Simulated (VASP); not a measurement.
# CrCN (P-6m2) in VASP: single point with PBE

Aim: the single point of CrCN with PBE.

Program: VASP 6.6.1. These are calculated values, not measurements. Logs are shortened: lines on timing, memory, paths and dates and some standing lists are left out, and cuts for length are marked.

**1. The cell of the first run**

It takes space group P-6m2 (No. 187, hexagonal). Conventional cell: a = 3.174 Å, b = 3.174 Å, c = 2.879 Å, α = 90.00°, β = 90.00°, γ = 120.00°. Within 2.4 Å of Cr (site symmetry -6m2) lie 3 N at 1.83 Å and 6 C at 2.33 Å. Within 3.2 Å of C (site symmetry -6m2) lie 6 N at 2.33 Å and 6 Cr at 2.33 Å and 8 C at 2.88 to 3.17 Å. N (site symmetry -6m2) has 3 Cr at 1.83 Å and 6 C at 2.33 Å within 2.4 Å.

The cell was generated, and may not be a known phase.

**2. Single point, PBE**

Input file INCAR:

```
SYSTEM = CrCN
ALGO = Normal
EDIFF = 1E-6
ENCUT = 700
GGA = PE
GGA_COMPAT = .FALSE.
ISIF = 2
ISMEAR = 0
LASPH = .TRUE.
LCHARG = .FALSE.
LREAL = .FALSE.
LWAVE = .FALSE.
NBANDS = 18
NELM = 120
PREC = Accurate
SIGMA = 0.1
```

Input file KPOINTS:

```
k-points
0
G
  18 18 16
  0 0 0
```

Input file POSCAR:

```
CrCN
1.0
    3.1744943779      0.0000000000      0.0000000000
   -1.5872471890      2.7491927755      0.0000000000
    0.0000000000      0.0000000000      2.8790127880
Cr C N
1 1 1
Direct
    0.3333333333      0.6666666667      0.5000000000
    0.0000000000      0.0000000000      0.0000000000
    0.6666666667      0.3333333333      0.5000000000
```

Potentials or basis: VASP PAW PBE potentials, release 64 (Cr_sv, C, N).

The run is started by

```sh
cat potpaw_PBE.64/Cr_sv/POTCAR potpaw_PBE.64/C/POTCAR potpaw_PBE.64/N/POTCAR > POTCAR
mpirun -np 1 vasp_std > vasp.out
```

OUTCAR:

```text
SYSTEM = CrCN
   EDIFF = 1E-6
   ENCUT = 700
   GGA = PE
   ISIF = 2
   ISMEAR = 0
   LASPH = .TRUE.
   LREAL = .FALSE.
   NELM = 120
   PREC = Accurate

 ion  position               nearest neighbor table
   1  0.333  0.667  0.500-   3 1.83   3 1.83   3 1.83   2 2.33   2 2.33   2 2.33   2 2.33   2 2.33
                             2 2.33
   2  0.000  0.000  0.000-   1 2.33   1 2.33   1 2.33   1 2.33   1 2.33   1 2.33
   3  0.667  0.333  0.500-   1 1.83   1 1.83   1 1.83

  LATTYP: Found a hexagonal cell.
 ALAT       =     3.1744943779
 C/A-ratio  =     0.9069201092

  Lattice vectors:

 A1 = (   3.1744943779,   0.0000000000,   0.0000000000)
 A2 = (  -1.5872471890,   2.7491927755,   0.0000000000)
 A3 = (   0.0000000000,   0.0000000000,   2.8790127880)

Analysis of symmetry for initial positions (statically):
=====================================================================
 Subroutine PRICEL returns:
 Original cell was already a primitive cell.

 Routine SETGRP: Setting up the symmetry group for a
 hexagonal supercell.

 Subroutine GETGRP returns: Found 12 space group operations
 (whereof 12 operations were pure point group operations)
 out of a pool of 24 trial point group operations.

The static configuration has the point symmetry D_3h.

Analysis of symmetry for dynamics (positions and initial velocities):
=====================================================================
 Subroutine PRICEL returns:
 Original cell was already a primitive cell.

 Routine SETGRP: Setting up the symmetry group for a
 hexagonal supercell.

 Subroutine GETGRP returns: Found 12 space group operations
 (whereof 12 operations were pure point group operations)
 out of a pool of 24 trial point group operations.

The dynamic configuration has the point symmetry D_3h.

 Subroutine INISYM returns: Found 12 space group operations
 (whereof 12 operations are pure point group operations),
 and found     1 'primitive' translations

----------------------------------------------------------------------------------------

                                     Primitive cell

  volume of cell :      25.1260

  direct lattice vectors                    reciprocal lattice vectors
     3.174494378  0.000000000  0.000000000     0.315010796  0.181871568  0.000000000
    -1.587247189  2.749192776  0.000000000     0.000000000  0.363743135  0.000000000
     0.000000000  0.000000000  2.879012788     0.000000000  0.000000000  0.347341285

  length of vectors
     3.174494378  3.174494378  2.879012788     0.363743135  0.363743135  0.347341285

  position of ions in fractional coordinates (direct lattice)
     0.333333333  0.666666667  0.500000000
     0.000000000  0.000000000  0.000000000
     0.666666667  0.333333333  0.500000000

  ion indices of the primitive-cell ions
   primitive index   ion index
                 1           1
                 2           2
                 3           3

----------------------------------------------------------------------------------------

 KPOINTS: k-points

Automatic generation of k-mesh.
 Grid dimensions read from file:
 generate k-points for:   18   18   16

 Generating k-lattice:

  Cartesian coordinates                     Fractional coordinates (reciprocal lattice)
     0.017500600  0.010103976  0.000000000     0.055555556 -0.000000000  0.000000000
     0.000000000  0.020207952  0.000000000     0.000000000  0.055555556  0.000000000
     0.000000000  0.000000000  0.021708830     0.000000000  0.000000000  0.062500000

  Length of vectors
     0.020207952  0.020207952  0.021708830

  Shift w.r.t. Gamma in fractional coordinates (k-lattice)
     0.000000000  0.000000000  0.000000000

 Subroutine IBZKPT returns following result:
 ===========================================

 Found    333 irreducible k-points:

 Following reciprocal coordinates:
            Coordinates               Weight
  0.000000  0.000000  0.000000      1.000000
  0.055556  0.000000  0.000000      6.000000
  0.111111  0.000000  0.000000      6.000000
  0.166667  0.000000  0.000000      6.000000
  0.222222  0.000000  0.000000      6.000000
  0.277778 -0.000000  0.000000      6.000000
[... 16 lines left out ...]
  0.333333  0.111111  0.000000     12.000000
  0.388889  0.111111  0.000000     12.000000
 [... further k-points ...]
   k-points           NKPTS =    333   k-points in BZ     NKDIM =    333   number of bands    NBANDS=     18
   number of dos      NEDOS =    301   number of ions     NIONS =      3
   total plane-waves  NPLWV =  21952
   dimension x,y,z NGX =    28 NGY =   28 NGZ =   28
   dimension x,y,z NGXF=    56 NGYF=   56 NGZF=   56
   ions per type =               1   1   1
   NGX,Y,Z   is equivalent  to a cutoff of  14.66, 14.66, 16.17 a.u.
   NGXF,Y,Z  is equivalent  to a cutoff of  29.33, 29.33, 32.34 a.u.
 SYSTEM =  CrCN
   PREC   = accura    normal or accurate (medium, high low for compatibility)
   ISTART =      0    job   : 0-new  1-cont  2-samecut
   ICHARG =      2    charge: 1-file 2-atom 10-const
   ISPIN  =      1    spin polarized calculation?
   LNONCOLLINEAR =      F non collinear calculations
   LSORBIT =      F    spin-orbit coupling
   LASPH  =      T    aspherical Exc in radial PAW
   ENCUT  =  700.0 eV  51.45 Ry    7.17 a.u.   6.85  6.85  6.21*2*pi/ulx,y,z
   NELM   =    120;   NELMIN=  2; NELMDL= -5     # of ELM steps
   EDIFF  = 0.1E-05   stopping-criterion for ELM
   LREAL  =      F    real-space projection
   EDIFFG = 0.1E-04   stopping-criterion for IOM
   NSW    =      0    number of steps for IOM
   IBRION =     -1    ionic relax: 0-MD 1-quasi-New 2-CG
   NFREE  =      0    steps in history (QN), initial steepest desc. (CG)
   ISIF   =      2    stress and relaxation
   ISYM   =      2    0-nonsym 1-usesym 2-fastsym
   POTIM  = 0.5000    time-step for ionic-motion
   TEBEG  =    0.0;   TEEND  =   0.0 temperature during run
   PSTRESS=    0.0 pullay stress
   NELECT =      23.0000    total number of electrons
   NUPDOWN=      -1.0000    fix difference up-down
   EMIN   =  10.00;   EMAX   =-10.00  energy-range for DOS
   EFERMI =   0.00;   METHOD = LEGACY
   ISMEAR =     0;   SIGMA  =   0.10  broadening in eV -4-tet -1-fermi 0-gaus
   EFERMI_NEDOS =   21; number of points for ismear=-14 and -15
   IALGO  =     38    algorithm
   IMIX   =      4    mixing-type and parameters
     AMIX     =   0.40;   BMIX     =  1.00
     AMIX_MAG =   1.60;   BMIX_MAG =  1.00
  volume/ion in A,a.u.               =       8.38        56.52
  Fermi-wavevector in a.u.,A,eV,Ry     =   1.589558  3.003829 34.377759  2.526694
  Thomas-Fermi vector in A             =   2.688389
   LORBIT       =      0    0 simple, 1 ext, 2 COOP (PROOUT), +10 PAW based schemes
   GGA     = PE    functional components
   LHFCALC =     F    Hartree Fock is set to
   AEXX    =    0.0000 exact exchange contribution
   IVDW    =     0    specifies the selected vdW correction
   LEPSILON=     F    determine dielectric tensor
   LRPA    =     F    only Hartree local field effects (RPA)
 non-spin polarized calculation
 Gauss-broadening in eV      SIGMA  =   0.10
  energy-cutoff  :      700.00
  volume of cell :       25.13
 maximum number of plane-waves:      1077
 NGX is ok and might be reduce to    28

 number of electron      23.0000003 magnetization

 Free energy of the ion-electron system (eV)
  ---------------------------------------------------
  ext. energy  EPLUGINS =         0.00000000
  ---------------------------------------------------
  free energy    TOTEN  =       -23.41881633 eV

  energy without entropy =      -23.41033400  energy(sigma->0) =      -23.41457517

 E-fermi :  10.5679     XC(G=0): -13.1757

 val. band max:       10.5636800542   @ k =   0.2778   0.1667   0.4375
 cond. band min:      10.5683834627   @ k =   0.2778   0.1111   0.3125
 fundamental gap:      0.0047034086
 Fermi energy:        10.5679159098

 k-point     1 :       0.0000    0.0000    0.0000
  band No.  band energies     occupation
      1     -62.0077      2.00000
      2     -33.4169      2.00000
      3     -33.4169      2.00000
      4     -33.0879      2.00000
      5      -7.1397      2.00000
      6       2.0046      2.00000
[... 10 lines left out ...]
     17      15.2186      0.00000
     18      21.8742      0.00000

 k-point     2 :       0.0556    0.0000    0.0000
  band No.  band energies     occupation
      1     -62.0074      2.00000
      2     -33.4208      2.00000
      3     -33.4179      2.00000
      4     -33.0876      2.00000
      5      -7.0936      2.00000
      6       1.8145      2.00000
[... 10 lines left out ...]
     17      15.2240      0.00000
     18      21.8741      0.00000

 k-point     3 :       0.1111    0.0000    0.0000
  band No.  band energies     occupation
      1     -62.0065      2.00000
      2     -33.4320      2.00000
      3     -33.4206      2.00000
      4     -33.0866      2.00000
      5      -6.9577      2.00000
      6       1.3927      2.00000
[... 10 lines left out ...]
     17      15.2299      0.00000
     18      21.8701      0.00000

 k-point     4 :       0.1667    0.0000    0.0000
  band No.  band energies     occupation
      1     -62.0051      2.00000
      2     -33.4492      2.00000
      3     -33.4248      2.00000
      4     -33.0851      2.00000
      5      -6.7403      2.00000
      6       0.9011      2.00000
[... 375 lines left out ...]
      4     -33.0787      2.00000
      5      -5.6978      2.00000
      6      -0.4863      2.00000
[... 10 lines left out ...]
     17      14.9653      0.00000
     18      21.6558      0.00000

 k-point    23 :       0.3333    0.1111    0.0000
  band No.  band energies     occupation
      1     -61.9980      2.00000
      2     -33.5276      2.00000
      3     -33.4530      2.00000
      4     -33.0773      2.00000
      5      -5.4038      2.00000
      6      -0.7711      2.00000
[... 10 lines left out ...]
     17      14.9242      0.00000
     18      21.4588      0.00000

 k-point    24 :       0.3889    0.1111    0.0000
  band No.  band energies     occupation
      1     -61.9972      2.00000
      2     -33.5372      2.00000
      3     -33.4564      2.00000
      4     -33.0763      2.00000
      5      -5.1940      2.00000
      6      -0.9612      2.00000
[... 10 lines left out ...]
     17      14.8994      0.00000
     18      21.3294      0.00000

 [... further k-points ...]

------------------------ aborting loop because EDIFF is reached ----------------------------------------

  FORCE on cell =-STRESS in cart. coord.  units (eV):
  Direction    XX          YY          ZZ          XY          YZ          ZX
  --------------------------------------------------------------------------------------
  -------------------------------------------------------------------------------------
  Total       -0.0997385     -0.0997385     -0.0839448      0.0000000     -0.0000000      0.0000000
  in kB       -6.3598950     -6.3598950     -5.3528024      0.0000000     -0.0000000      0.0000000
  external PRESSURE =      -6.0241974 kB  Pullay stress =       0.0000000 kB

 VOLUME and BASIS-vectors are now :
 -----------------------------------------------------------------------------
  energy-cutoff  :      700.00
  volume of cell :       25.13
      direct lattice vectors                 reciprocal lattice vectors
     3.174494378  0.000000000  0.000000000     0.315010796  0.181871568  0.000000000
    -1.587247189  2.749192776  0.000000000     0.000000000  0.363743135  0.000000000
     0.000000000  0.000000000  2.879012788     0.000000000  0.000000000  0.347341285

 POSITION                                       TOTAL-FORCE (eV/Angst)
 -----------------------------------------------------------------------------------
     -0.00000      1.83280      1.43951         0.000000      0.000000      0.000000
      0.00000      0.00000      0.00000         0.000000      0.000000      0.000000
      1.58725      0.91640      1.43951        -0.000000      0.000000      0.000000
 -----------------------------------------------------------------------------------
    total drift:                                0.000002     -0.000001     -0.000000

  FREE ENERGIE OF THE ION-ELECTRON SYSTEM (eV)
  ---------------------------------------------------
  free  energy   TOTEN  =       -23.4188163305 eV

  energy  without entropy=      -23.4103340011  energy(sigma->0) =      -23.41457517
```

Wall time 4.4 min (1 thread of Intel Xeon 6975P-C (Granite Rapids), shared host); peak memory 0.35 GiB.

Results:

* Free energy: -23.4188 eV
* Pressure: -0.6 GPa
* Band gap on the k mesh: zero (an odd number of electrons rules out a gap without spin polarisation)

Levels at points of the mesh, in eV from the Fermi level:
| k point | band 8 | band 9 | band 10 | band 11 | band 12 | band 13 | band 14 | band 15 | band 16 | band 17 |
| --- | --- | --- | --- | --- | --- | --- | --- | --- | --- | --- |
| (0.00, 0.00, 0.00) | -6.90 | -3.43 | -1.08 | -0.15 | -0.15 | 1.08 | 1.08 | 3.24 | 4.65 | 4.65 |
| (0.50, 0.00, 0.00) | -4.29 | -4.07 | -3.43 | -1.46 | -0.37 | 0.45 | 1.01 | 3.29 | 3.48 | 4.26 |
| (0.00, 0.00, 0.50) | -6.17 | -2.11 | -2.11 | -1.50 | -0.58 | 1.09 | 1.89 | 1.89 | 4.69 | 4.69 |
| (0.50, 0.00, 0.50) | -6.49 | -4.16 | -3.48 | -1.75 | 0.97 | 1.03 | 1.91 | 1.95 | 3.39 | 3.78 |

Caveat: an odd number of electrons without spin polarisation forces a metal; a magnetic or distorted state may lie lower; the run has no spin polarisation. Spin polarisation is off, so any magnetic state and its effect on volume and gap are missing.
